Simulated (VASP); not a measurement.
Wanted: the native input for a VASP 6.6.1 run.

```
Task                   : relaxation of cell and atoms
Functional             : LDA
Potentials or basis    : VASP PAW LDA potentials, release 64 (P)
Cutoff                 : 500 eV
k mesh                 : 18 × 18 × 18
Occupations            : gaussian, width 0.1 eV
Spin                   : no spin polarisation
Target pressure        : 18.75 GPa
Dipole correction      : no
Further INCAR settings : ALGO = Normal; EDIFF = 1e-07; IBRION = 2; EDIFFG = -0.004; NSW = 70; ISIF = 3
```

The structure of P lies in POSCAR:

```
P
1.0
    2.3467942932      0.0000000000      0.0000000000
    0.0000000000      2.3467942932      0.0000000000
    0.0000000000      0.0000000000      2.3467942932
P
1
Direct
    0.0000000000      0.0000000000      0.0000000000
```

This isn't the form of P at room conditions, which is orthorhombic.

The input as run:

INCAR

```
SYSTEM = P
PREC = Accurate
ENCUT = 500
EDIFF = 1E-7
ISMEAR = 0
SIGMA = 0.1
LREAL = .False.
LASPH = .True.
NELM = 120
ALGO = Normal
ISIF = 3
LWAVE = .False.
LCHARG = .False.
IBRION = 2
NSW = 70
EDIFFG = -0.004
PSTRESS = 187.5
GGA_COMPAT = .False.
NELMIN = 4
```

KPOINTS

```
regular mesh
0
Gamma
  18 18 18
  0 0 0
```

Potentials or basis: VASP PAW LDA potentials, release 64 (P).

The run is started by

```console
$ cat potpaw_LDA.64/P/POTCAR > POTCAR
$ mpirun -np 1 vasp_std > vasp.out
```

It gave:

| Property | Result |
| --- | --- |
| Relaxed volume | 12.50 Å³/atom |
| Relaxed cell | a = 2.321 Å, b = 2.321 Å, c = 2.321 Å, α = 90.00°, β = 90.00°, γ = 90.00° |
| Space group after relaxing (to 0.1 Å) | Pm-3m (No. 221) |
| Energy change on relaxing (the run minimises the enthalpy) | +40.3 meV/atom |
| Ionic steps | 3 |
| Pressure after relaxing | 18.7 GPa |
| Band gap on the k mesh | zero (an odd number of electrons rules out a gap without spin polarisation) |

Caveat: the cell is relaxed towards a set pressure, so the run minimises the enthalpy, not the energy; an odd number of electrons without spin polarisation forces a metal; a magnetic or distorted state may lie lower.

Wall time 34 s on 1 thread of Intel(R) Xeon(R) Processor (Emerald Rapids), on a shared host, peak memory 0.12 GiB.
